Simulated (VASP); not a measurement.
Wanted: the native input for a VASP 6.6.1 run.

| Item | Value |
| --- | --- |
| Task | single point |
| Functional | PBEsol |
| Potentials or basis | VASP PAW PBE potentials, release 64 (Ti_sv, Al) |
| Cutoff | 520 eV |
| k mesh | 14 × 14 × 12 |
| Occupations | gaussian, width 0.15 eV |
| Spin | no spin polarisation |
| Dipole correction | no |
| Further INCAR settings | ALGO = Fast; EDIFF = 1e-06; NBANDS = 27 |

The structure of TiAl2 lies in POSCAR:

```
TiAl2
1.0
    1.8528172424     -5.7249628382      0.0000000000
    1.8528172424      5.7249628382      0.0000000000
    0.0000000000      0.0000000000      3.8731143537
Ti Al
2 4
Direct
    0.6562199823      0.3437800177      0.0000000000
    0.3437800177      0.6562199823      0.0000000000
    0.0000000000      0.0000000000      0.0000000000
    0.8270962381      0.1729037619      0.5000000000
    0.1729037619      0.8270962381      0.5000000000
    0.5000000000      0.5000000000      0.5000000000
```

This cell differs from its parent crystal: strain -0.050 along x and y, -0.025 along z.

These files were run (other wordings do the same):

INCAR

```
PREC = Accurate
ENCUT = 520
EDIFF = 1E-6
ISMEAR = 0
SIGMA = 0.15
LREAL = False
LASPH = True
NELM = 80
ALGO = Fast
ISIF = 2
LWAVE = False
LCHARG = True
GGA = PS
LELF = True
LVHAR = True
NBANDS = 27
```

KPOINTS

```
Automatic mesh
0
Gamma
  14 14 12
```

Potentials or basis: VASP PAW PBE potentials, release 64 (Ti_sv, Al).

Command:

```sh
$ cat potpaw_PBE.64/Ti_sv/POTCAR potpaw_PBE.64/Al/POTCAR > POTCAR
$ mpirun -np 1 vasp_std > vasp.out
```

It gave:

- Pressure: 19.3 GPa
- Largest force: 0.247 eV/Å
- Band gap on the k mesh: zero (bands 18 and 19 overlap by 1.67 eV)

Caveat: the cell differs from its parent crystal (strain -0.050 along x and y, -0.025 along z); the stress differs along the axes, from 16 to 21 GPa; the PAW data sets were made with another functional, which shifts forces and pressure a little.

It took 23 min on 1 thread of Intel(R) Xeon(R) 6975P-C (Granite Rapids) (shared host), peak memory 0.81 GiB.
